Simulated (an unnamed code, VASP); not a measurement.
# Pb3O2: VASP beside the unnamed code

```
Pb O
1.0
     3.56344    0.00000    0.00000
    -1.78172    3.08603    0.00000
     0.00000    0.00000    9.47437
Pb O
3 2
Direct
  0.00000 0.00000 0.00000
  0.33333 0.66667 0.66201
  0.66667 0.33333 0.33799
  0.33333 0.66667 0.17789
  0.66667 0.33333 0.82211
```

Alike in both runs: task relaxation of cell and atoms; functional PBE; k mesh 12 × 12 × 4; occupations gaussian, width 0.1 eV; no spin polarisation.

|  | VASP | unnamed code |
| --- | --- | --- |
| version | VASP 6.6.1 | unnamed code |
| potentials or method | VASP PAW PBE potentials, release 64 (Pb_d, O) | scalar-relativistic, plane waves, PAW |
| plane-wave cutoff (eV) | 600 | 420 |
| valence electrons in the cell | 54 | 54 |

```tsv
	VASP	unnamed code	unnamed code less VASP
gap on the k mesh at the Fermi level, each at its own relaxed structure (eV)	none	none	-
relaxed volume (Å³/atom)	20.91	20.96	+0.048
relaxed length of the cell vector where the two differ most in proportion (Å)	3.526	3.529	+0.0036
```

A gap of «none» marks a metal or a gap that the smearing closes.

Spin-orbit coupling is off throughout.

How long it took:

|  | VASP | unnamed code |
| --- | --- | --- |
| wall time | not given | 92 s |
| run on | 1 core | 1 thread |
| processor | virtual AMD Turin | Intel Xeon Platinum 8488C (Sapphire Rapids) |
| launch command | `mpirun -np 1 vasp_std > vasp.out` | `dft run input.yaml --threads 1 --pin off --max-ram 2560MiB --backend cpu --events-out ev --progress --plain --runs-dir out` |

Each run was timed once on a shared host, so it is rough. The unnamed code's time covers its whole relaxation, of 8 steps. The unnamed code was a development build. These times show the scale of the cost.
